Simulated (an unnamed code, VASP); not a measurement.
## Tl: VASP beside the unnamed code

```
Tl
1.0
     5.01487    0.00000    0.00000
    -2.50744    4.34301    0.00000
     0.00000    0.00000    3.05673
Tl
3
Cartesian
  0.0000 0.0000 0.0000
  0.0000 2.8953 1.5284
  2.5074 1.4477 1.5284
```

Alike in both runs: task single point; functional RPBE; k mesh 7 × 7 × 10; occupations fermi-dirac, width 0.1 eV; no spin polarisation.

|  | VASP | unnamed code |
| --- | --- | --- |
| version | VASP 6.6.1 | unnamed code |
| potentials or method | VASP PAW PBE potentials, release 64 (Tl_d), cutoff 500 eV | all-electron LAPW, scalar-relativistic |

|  | VASP | unnamed code | unnamed code less VASP |
| --- | --- | --- | --- |
| gap on the k mesh at the Fermi level (eV) | none | none | - |
| pressure (GPa) | 26.9 | 27.0 | +0.07 |

VASP's potentials were made for PBE, not for RPBE. A gap of «none» marks a metal or a gap that the smearing closes. The unnamed code ran all-electron here, and VASP with PAW potentials.

Neither program's run includes spin-orbit coupling.

Run times:

|  | VASP | unnamed code |
| --- | --- | --- |
| wall time | not given | 47 s |
| run on | 1 core | 1 thread |
| processor | Intel Xeon (Emerald Rapids) | Arm Neoverse V2 |
| launch command | `mpirun -np 1 vasp_std > vasp.out` | `dft run input.yaml --threads 1 --pin off --max-ram 3072MiB --backend cpu --events-out ev --progress --plain --runs-dir out` |

Each run was timed once on a shared host, so it is rough. A time includes anything else that the run computed. The unnamed code was a development build.
